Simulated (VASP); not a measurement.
AlAs, 2 atoms in the cell. It takes space group Imm2 (No. 44, orthorhombic). Conventional cell: a = 3.972 Å, b = 4.013 Å, c = 5.702 Å, α = 90.00°, β = 90.00°, γ = 90.00°. Al (site symmetry mm2) has 4 As at 2.45 to 2.46 Å within 3.2 Å. As (site symmetry mm2) has 4 Al at 2.45 to 2.46 Å within 3.2 Å.  This cell differs from its parent crystal: strained cell.

* Program: VASP 6.6.1
* Task: relaxation of the atoms
* Functional: PBEsol
* Potentials or basis: VASP PAW PBE potentials, release 64 (Al, As)
* Cutoff: 450 eV
* k mesh: 8 × 8 × 8
* Occupations: gaussian, width 0.02 eV
* Spin: no spin polarisation
* Dipole correction: no
* Further INCAR settings: ALGO = Normal; EDIFF = 1e-07; IBRION = 2; EDIFFG = -0.002; NSW = 60

Potentials or basis: VASP PAW PBE potentials, release 64 (Al, As).

Launch:

```sh
$ cat potpaw_PBE.64/Al/POTCAR potpaw_PBE.64/As/POTCAR > POTCAR
$ mpirun -np 1 vasp_std > vasp.out
```

Hardware: 1 thread of Oxide Virtual Turin-like Processor, on a shared host.

Question: Estimate the wall time of this run.

Answer: Run time: 46 s on 1 thread of Oxide Virtual Turin-like Processor (shared host), peak memory 0.14 GiB. Counts: scf iterations 17, k points 95, ion steps 2.
